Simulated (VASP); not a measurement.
Write the native input for VASP 6.6.1 that does the following.

* Task: single point
* Functional: PBEsol
* Potentials or basis: VASP PAW PBE potentials, release 64 (Ba_sv, Ti_sv, O)
* Cutoff: 520 eV
* k mesh: 8 × 8 × 8
* Occupations: gaussian, width 0.02 eV
* Spin: no spin polarisation
* Dipole correction: no
* Further INCAR settings: ALGO = Normal; EDIFF = 1e-06; NBANDS = 28

The structure of BaTiO3 lies in POSCAR:

```
BaTiO3
1.0
    3.9698693310      0.0000000000      0.0000000000
    0.0000000000      3.9698693310      0.0000000000
    0.0000000000      0.0000000000      3.8507732510
Ba Ti O
1 1 3
Direct
    0.5000000000      0.5000000000      0.5000000000
    0.0000000000      0.0000000000      0.0000000000
    0.5000000000      0.0000000000      0.0000000000
    0.0000000000      0.5000000000      0.0000000000
    0.0000000000      0.0000000000      0.5000000000
```

One way to write it, as run:

INCAR

```
SYSTEM = BaTiO3
ALGO = Normal ; EDIFF = 1E-6
ENCUT = 520 ; GGA = PS
ISIF = 2 ; ISMEAR = 0
LASPH = .TRUE. ; LCHARG = .FALSE.
LREAL = .FALSE. ; LWAVE = .FALSE.
NBANDS = 28 ; NELM = 60
PREC = Accurate ; SIGMA = 0.02
```

KPOINTS

```
k-points
0
G
  8 8 8
  0 0 0
```

Potentials or basis: VASP PAW PBE potentials, release 64 (Ba_sv, Ti_sv, O).

The run is started by

```console
$ cat potpaw_PBE.64/Ba_sv/POTCAR potpaw_PBE.64/Ti_sv/POTCAR potpaw_PBE.64/O/POTCAR > POTCAR
$ mpirun -np 1 vasp_std > vasp.out
```

Results of the run:

The pressure is 8.3 GPa and the band gap on the k mesh is 1.73 eV (least direct gap 1.81 eV).

Caveat: the stress differs along the axes, from 6 to 14 GPa; the PAW data sets were made with another functional, which shifts forces and pressure a little; spin-orbit coupling is left out, which moves the levels of the heavy elements.

Run time: 54 s on 1 thread of Intel(R) Xeon(R) 6975P-C (Granite Rapids) (shared host), peak memory 0.26 GiB.
